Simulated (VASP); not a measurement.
# Te (P3_121) in VASP: a series of runs, part 2 of 2

VASP 6.6.1.

### Step 3. Relaxation of volume and atoms at fixed shape, PBE

This run uses another cell than the first one, of 33.93 Å³/atom.

Input file INCAR:

```
  PREC = Accurate
  ENCUT = 500
  EDIFF = 1E-7
  ISMEAR = -1
  SIGMA = 0.05
  LREAL = False
  LASPH = True
  NELM = 120
  ALGO = Normal
  ISIF = 8
  LWAVE = False
  LCHARG = False
  GGA = PE
  IBRION = 2
  NSW = 80
  EDIFFG = -0.01
  GGA_COMPAT = False
  NELMIN = 4
```

Input file KPOINTS:

```
Automatic mesh
0
Gamma
  5 5 4
```

Input file POSCAR:

```
Te
1.0
    4.4540000000      0.0000000000      0.0000000000
   -2.2270000000      3.8572771500      0.0000000000
    0.0000000000      0.0000000000      5.9240000000
Te
3
Direct
    0.2690000000      0.0000000000      0.3333333339
   -0.0000000004      0.2689999991      0.6666666661
    0.7310000004      0.7310000009      0.0000000000
```

Potentials or basis: VASP PAW PBE potentials, release 64 (Te).

Run with:

```console
> cat potpaw_PBE.64/Te/POTCAR > POTCAR
> mpirun -np 1 vasp_std > vasp.out
```

OUTCAR:

```text
PREC = Accurate
   ENCUT = 500
   EDIFF = 1E-7
   ISMEAR = -1
   LREAL = False
   LASPH = True
   NELM = 120
   ISIF = 8
   GGA = PE
   IBRION = 2
   NSW = 80
   EDIFFG = -0.01
   NELMIN = 4

 ion  position               nearest neighbor table
   1  0.269  0.000  0.333-   2 2.86   3 2.86   2 3.47   2 3.47   3 3.47   3 3.47
   2  1.000  0.269  0.667-   1 2.86   3 2.86   1 3.47   1 3.47   3 3.47   3 3.47
   3  0.731  0.731  0.000-   2 2.86   1 2.86   1 3.47   2 3.47   1 3.47   2 3.47

  LATTYP: Found a hexagonal cell.
 ALAT       =     4.4540000000
 C/A-ratio  =     1.3300404131

  Lattice vectors:

 A1 = (   4.4540000000,   0.0000000000,   0.0000000000)
 A2 = (  -2.2270000000,   3.8572771500,   0.0000000000)
 A3 = (   0.0000000000,   0.0000000000,   5.9240000000)

Analysis of symmetry for initial positions (statically):
=====================================================================
 Subroutine PRICEL returns:
 Original cell was already a primitive cell.

 Routine SETGRP: Setting up the symmetry group for a
 hexagonal supercell.

 Subroutine GETGRP returns: Found  6 space group operations
 (whereof  2 operations were pure point group operations)
 out of a pool of 24 trial point group operations.

The static configuration has the point symmetry C_2 .
 The point group associated with its full space group is D_3 .

Analysis of symmetry for dynamics (positions and initial velocities):
=====================================================================
 Subroutine PRICEL returns:
 Original cell was already a primitive cell.

 Routine SETGRP: Setting up the symmetry group for a
 hexagonal supercell.

 Subroutine GETGRP returns: Found  6 space group operations
 (whereof  2 operations were pure point group operations)
 out of a pool of 24 trial point group operations.

The dynamic configuration has the point symmetry C_2 .
 The point group associated with its full space group is D_3 .

 Subroutine INISYM returns: Found  6 space group operations
 (whereof  2 operations are pure point group operations),
 and found     1 'primitive' translations

----------------------------------------------------------------------------------------

                                     Primitive cell

  volume of cell :     101.7762

  direct lattice vectors                    reciprocal lattice vectors
     4.454000000  0.000000000  0.000000000     0.224517288  0.129625117  0.000000000
    -2.227000000  3.857277150  0.000000000     0.000000000  0.259250233  0.000000000
     0.000000000  0.000000000  5.924000000     0.000000000  0.000000000  0.168804862

  length of vectors
     4.454000000  4.454000001  5.924000000     0.259250233  0.259250233  0.168804862

  position of ions in fractional coordinates (direct lattice)
     0.269000000  0.000000000  0.333333334
     1.000000000  0.268999999  0.666666666
     0.731000000  0.731000001  0.000000000

  ion indices of the primitive-cell ions
   primitive index   ion index
                 1           1
                 2           2
                 3           3

----------------------------------------------------------------------------------------

 KPOINTS: Automatic mesh

Automatic generation of k-mesh.
 Grid dimensions read from file:
 generate k-points for:    5    5    4

 Generating k-lattice:

  Cartesian coordinates                     Fractional coordinates (reciprocal lattice)
     0.044903458  0.025925023  0.000000000     0.200000000  0.000000000  0.000000000
     0.000000000  0.051850047  0.000000000     0.000000000  0.200000000  0.000000000
     0.000000000  0.000000000  0.042201215     0.000000000  0.000000000  0.250000000

  Length of vectors
     0.051850047  0.051850047  0.042201215

  Shift w.r.t. Gamma in fractional coordinates (k-lattice)
     0.000000000  0.000000000  0.000000000

 Subroutine IBZKPT returns following result:
 ===========================================

 Found     17 irreducible k-points:

 Following reciprocal coordinates:
            Coordinates               Weight
  0.000000  0.000000  0.000000      1.000000
  0.200000 -0.000000  0.000000      6.000000
  0.400000  0.000000  0.000000      6.000000
  0.200000  0.200000  0.000000      6.000000
  0.400000  0.200000  0.000000      6.000000
  0.000000  0.000000  0.250000      2.000000
[... 9 lines left out ...]
  0.200000  0.200000  0.500000      6.000000
  0.400000  0.200000  0.500000      6.000000
   k-points           NKPTS =     17   k-points in BZ     NKDIM =     17   number of bands    NBANDS=     13
   number of dos      NEDOS =    301   number of ions     NIONS =      3
   total plane-waves  NPLWV =  49152
   dimension x,y,z NGX =    32 NGY =   32 NGZ =   48
   dimension x,y,z NGXF=    64 NGYF=   64 NGZF=   96
   ions per type =               3
   NGX,Y,Z   is equivalent  to a cutoff of  11.94, 11.94, 13.47 a.u.
   NGXF,Y,Z  is equivalent  to a cutoff of  23.89, 23.89, 26.94 a.u.
 SYSTEM =  unknown system
   PREC   = accura    normal or accurate (medium, high low for compatibility)
   ISTART =      0    job   : 0-new  1-cont  2-samecut
   ICHARG =      2    charge: 1-file 2-atom 10-const
   ISPIN  =      1    spin polarized calculation?
   LNONCOLLINEAR =      F non collinear calculations
   LSORBIT =      F    spin-orbit coupling
   LASPH  =      T    aspherical Exc in radial PAW
   ENCUT  =  500.0 eV  36.75 Ry    6.06 a.u.   8.12  8.12 10.80*2*pi/ulx,y,z
   NELM   =    120;   NELMIN=  4; NELMDL= -5     # of ELM steps
   EDIFF  = 0.1E-06   stopping-criterion for ELM
   LREAL  =      F    real-space projection
   EDIFFG = -.1E-01   stopping-criterion for IOM
   NSW    =     80    number of steps for IOM
   IBRION =      2    ionic relax: 0-MD 1-quasi-New 2-CG
   NFREE  =      1    steps in history (QN), initial steepest desc. (CG)
   ISIF   =      8    stress and relaxation
   ISYM   =      2    0-nonsym 1-usesym 2-fastsym
   POTIM  = 0.5000    time-step for ionic-motion
   TEBEG  =    0.0;   TEEND  =   0.0 temperature during run
   PSTRESS=    0.0 pullay stress
   NELECT =      18.0000    total number of electrons
   NUPDOWN=      -1.0000    fix difference up-down
   EMIN   =  10.00;   EMAX   =-10.00  energy-range for DOS
   EFERMI =   0.00;   METHOD = LEGACY
   ISMEAR =    -1;   SIGMA  =   0.05  broadening in eV -4-tet -1-fermi 0-gaus
   EFERMI_NEDOS =   21; number of points for ismear=-14 and -15
   IALGO  =     38    algorithm
   IMIX   =      4    mixing-type and parameters
     AMIX     =   0.40;   BMIX     =  1.00
     AMIX_MAG =   1.60;   BMIX_MAG =  1.00
  volume/ion in A,a.u.               =      33.93       228.94
  Fermi-wavevector in a.u.,A,eV,Ry     =   0.918933  1.736531 11.489263  0.844437
  Thomas-Fermi vector in A             =   2.044070
   LORBIT       =      0    0 simple, 1 ext, 2 COOP (PROOUT), +10 PAW based schemes
   GGA     = PE    functional components
   LHFCALC =     F    Hartree Fock is set to
   AEXX    =    0.0000 exact exchange contribution
   IVDW    =     0    specifies the selected vdW correction
   LEPSILON=     F    determine dielectric tensor
   LRPA    =     F    only Hartree local field effects (RPA)
 conjugate gradient relaxation of ions
 non-spin polarized calculation
  energy-cutoff  :      500.00
  volume of cell :      101.78
 maximum number of plane-waves:      2604
   NGX = 17   NGY = 17   NGZ = 21

--------------------------------------- Ionic step        1  -------------------------------------------

 number of electron      18.0000001 magnetization

 Free energy of the ion-electron system (eV)
  ---------------------------------------------------
  ext. energy  EPLUGINS =         0.00000000
  ---------------------------------------------------
  free energy    TOTEN  =        -9.41203642 eV

  energy without entropy =       -9.41178657  energy(sigma->0) =       -9.41191150

------------------------ aborting loop because EDIFF is reached ----------------------------------------

  FORCE on cell =-STRESS in cart. coord.  units (eV):
  Direction    XX          YY          ZZ          XY          YZ          ZX
  --------------------------------------------------------------------------------------
  -------------------------------------------------------------------------------------
  Total        0.8442524      0.8442524      1.1332556      0.0000000     -0.0000000      0.0000000
  in kB       13.2903605     13.2903605     17.8398975      0.0000000     -0.0000000      0.0000000
  external PRESSURE =      14.8068728 kB  Pullay stress =       0.0000000 kB
[... 207 lines left out ...]
  energy  without entropy=       -9.4260276776  energy(sigma->0) =       -9.42613343

--------------------------------------- Ionic step        7  -------------------------------------------

 number of electron      17.9999999 magnetization

 Free energy of the ion-electron system (eV)
  ---------------------------------------------------
  ext. energy  EPLUGINS =         0.00000000
  ---------------------------------------------------
  free energy    TOTEN  =        -9.42630073 eV

  energy without entropy =       -9.42613355  energy(sigma->0) =       -9.42621714

 E-fermi :   5.7307     XC(G=0):  -8.9137

 val. band max:        5.4157479738   @ k =   0.4000   0.2000   0.5000
 cond. band min:       6.0209551100   @ k =   0.0000   0.0000   0.5000
 fundamental gap:      0.6052071362
 Fermi energy:         5.7306951423

 k-point     1 :       0.0000    0.0000    0.0000
  band No.  band energies     occupation
      1      -7.8617      2.00000
      2      -4.7176      2.00000
      3      -4.7176      2.00000
      4       2.5680      2.00000
      5       2.7997      2.00000
      6       2.7997      2.00000
      7       3.9217      2.00000
      8       3.9217      2.00000
      9       4.7463      2.00000
     10       6.4864      0.00000
     11       6.4864      0.00000
     12       7.0967      0.00000
     13      10.5334      0.00000
[... 284 lines left out ...]
  FREE ENERGIE OF THE ION-ELECTRON SYSTEM (eV)
  ---------------------------------------------------
  free  energy   TOTEN  =        -9.4263007292 eV

  energy  without entropy=       -9.4261335528  energy(sigma->0) =       -9.42621714

 reached required accuracy - stopping structural energy minimisation
```

OSZICAR:

```text
N       E                     dE             d eps       ncg     rms          rms(c)
DAV:   1     0.775072713675E+02    0.77507E+02   -0.64067E+03   442   0.107E+03
DAV:   2    -0.404883653496E+01   -0.81556E+02   -0.78141E+02   594   0.153E+02
DAV:   3    -0.933190420848E+01   -0.52831E+01   -0.52410E+01   522   0.450E+01
[... 64 lines left out ...]
DAV:   4    -0.942630045596E+01    0.71746E-04   -0.14098E-04   457   0.582E-02    0.718E-02
DAV:   5    -0.942630080860E+01   -0.35264E-06   -0.48985E-06   617   0.154E-02    0.327E-02
DAV:   6    -0.942630085047E+01   -0.41867E-07   -0.33317E-06   457   0.957E-03    0.856E-03
DAV:   7    -0.942630065421E+01    0.19626E-06   -0.11138E-07   245   0.246E-03    0.190E-03
DAV:   8    -0.942630072922E+01   -0.75011E-07   -0.14256E-08   221   0.103E-03
   7 F= -.94263007E+01 E0= -.94262171E+01  d E =-.417952E-03
```

Wall time 2.5 min (1 thread of Intel Xeon 8259CL, shared host); peak memory 0.22 GiB.

What came out:

```
Free energy                           : -9.4263 eV
Relaxed volume                        : 35.16 Å³/atom
Relaxed cell                          : a = 4.507 Å, b = 4.507 Å, c = 5.995 Å, α = 90.00°, β = 90.00°, γ = 120.00°
Space group after relaxing (to 0.1 Å) : P3_121 (No. 152)
Energy gained by relaxing             : 4.8 meV/atom
Ionic steps                           : 7
Pressure after relaxing               : 0.0 GPa
Largest force after relaxing          : 0.006 eV/Å
Band gap on the k mesh                : 0.61 eV (least direct gap 0.75 eV)
```

Forces on the atoms (eV/Å):
```
Te   0.006  0.000  0.000
Te  -0.003  0.005  0.000
Te  -0.003 -0.005  0.000
```

The path:
```
step  energy change (eV)  largest force (eV/Å)  pressure (GPa)  volume (Å³)
   1              0.0000                0.1408            1.48       101.78
   2             -0.0090                0.1222           -0.77       106.46
   3             -0.0139                0.0286            0.02       104.67
   4             -0.0138                0.0317            0.00       104.73
   5             -0.0140                0.0281           -0.01       104.80
   6             -0.0142                0.0170           -0.02       105.03
   7             -0.0143                0.0057           -0.03       105.49
```

Final structure:
```
Te
1.0
     4.50748    0.00000    0.00000
    -2.25374    3.90359    0.00000
     0.00000    0.00000    5.99513
Te
3
Direct
  0.26710 0.00000 0.33333
  0.00000 0.26710 0.66667
  0.73290 0.73290 0.00000
```

Caveat: spin-orbit coupling is left out, which moves the levels of the heavy elements. Expect the measured gap to be larger: semilocal functionals such as PBE lack the derivative discontinuity.
